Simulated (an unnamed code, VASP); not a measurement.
## Rb in VASP and in the unnamed code

```
CELL_PARAMETERS angstrom
5.34629 0.00000 0.00000
0.00000 4.72575 0.00000
0.00000 0.00000 14.99903
ATOMIC_POSITIONS crystal
Rb 0.25190 0.25000 0.88295
Rb 0.24810 0.75000 0.38295
Rb 0.75190 0.25000 0.61705
Rb 0.74810 0.75000 0.11705
```

Alike in both runs: functional PBE; k mesh 4 × 4 × 2; occupations gaussian, width 0.1 eV; no spin polarisation.

The unnamed code relaxed the structure, and its values are those at the end. VASP's run is a single point on that final structure, the one shown.

|  | VASP | unnamed code |
| --- | --- | --- |
| version | VASP 6.6.1 | unnamed code |
| potentials or method | VASP PAW PBE potentials, release 64 (Rb_sv) | scalar-relativistic, plane waves, PAW |
| plane-wave cutoff (eV) | 520 | 420 |
| valence electrons in the cell | 36 | 36 |

```tsv
	VASP	unnamed code	unnamed code less VASP
gap on the k mesh at the Fermi level (eV)	none	none	-
pressure (GPa)	0.0	0.0	0.00
rms of the force components (eV/Å)	0.009	0.010	+0.0010
```

A gap of «none» marks a metal or a gap that the smearing closes. With one functional, cell and mesh, what is left measures potentials, basis and numerics.

Cost of the runs:

- unnamed code: 65 s of wall time on 1 thread of an Arm Neoverse V1, started by `dft run input.yaml --threads 1 --pin off --max-ram 2560MiB --backend cpu --events-out ev --progress --plain --runs-dir out`.

Each time is that of a single run on a host shared with other jobs, which can slow it. The unnamed code's time covers its whole relaxation, of 9 steps. The unnamed code was a development build. These times show the scale of the cost.
